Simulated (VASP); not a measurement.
Write the native input for VASP 6.6.1 that does the following.

```
Task                   : single point
Functional             : PBE
Potentials or basis    : VASP PAW PBE potentials, release 64 (Si, N)
Cutoff                 : 600 eV
k mesh                 : 6 × 6 × 1
Occupations            : gaussian, width 0.1 eV
Spin                   : no spin polarisation
Dipole correction      : no
Further INCAR settings : ALGO = Normal; EDIFF = 1e-06; NBANDS = 33
```

The structure of Si3N2 lies in POSCAR:

```
Si3N2
1.0
    2.9028904253      0.0000000000      0.0000000000
   -1.4514452126      2.5139768527      0.0000000000
    0.0000000000      0.0000000000     18.2730826406
Si N
6 4
Direct
    0.0000000000      0.0000000000      0.9345651357
    0.0000000000      0.0000000000      0.0654348643
    0.3333333333      0.6666666667      0.6794576300
    0.6666666667      0.3333333333      0.3205423700
    0.3333333333      0.6666666667      0.5491009640
    0.6666666667      0.3333333333      0.4508990360
    0.6666666667      0.3333333333      0.9042288581
    0.3333333333      0.6666666667      0.0957711419
    0.0000000000      0.0000000000      0.7099309143
    0.0000000000      0.0000000000      0.2900690857
```

One way to write it, as run:

INCAR

```
ALGO     = Normal         # electronic algorithm
EDIFF    = 1E-6           # SCF threshold, eV
ENCUT    = 600            # plane-wave cutoff, eV
GGA      = PE             # functional
GGA_COMPAT= False        
ISIF     = 2              # what is computed and relaxed
ISMEAR   = 0              # smearing method
LASPH    = True           # aspherical terms in the spheres
LCHARG   = False          # write CHGCAR
LREAL    = False          # projectors in reciprocal space
LWAVE    = False          # write WAVECAR
NBANDS   = 33             # bands
NELM     = 120            # most SCF steps
PREC     = Accurate       # precision mode
SIGMA    = 0.1            # smearing width, eV
```

KPOINTS

```
k-points
0
Gamma
  6 6 1
```

Potentials or basis: VASP PAW PBE potentials, release 64 (Si, N).

The run is started by

```bash
$ cat potpaw_PBE.64/Si/POTCAR potpaw_PBE.64/N/POTCAR > POTCAR
$ mpirun -np 1 vasp_std > vasp.out
```

Results of the run:

```
Pressure               : 0.1 GPa
Largest force          : 0.078 eV/Å
Band gap on the k mesh : zero (bands 22 and 23 overlap by 3.12 eV)
```

Caveat: the k points lie up to 0.42 Å⁻¹ apart, too coarse for converged energies and pressures of a metal.

Run time: 38 s on 1 thread of Intel Xeon 8481C (shared host), peak memory 0.27 GiB.
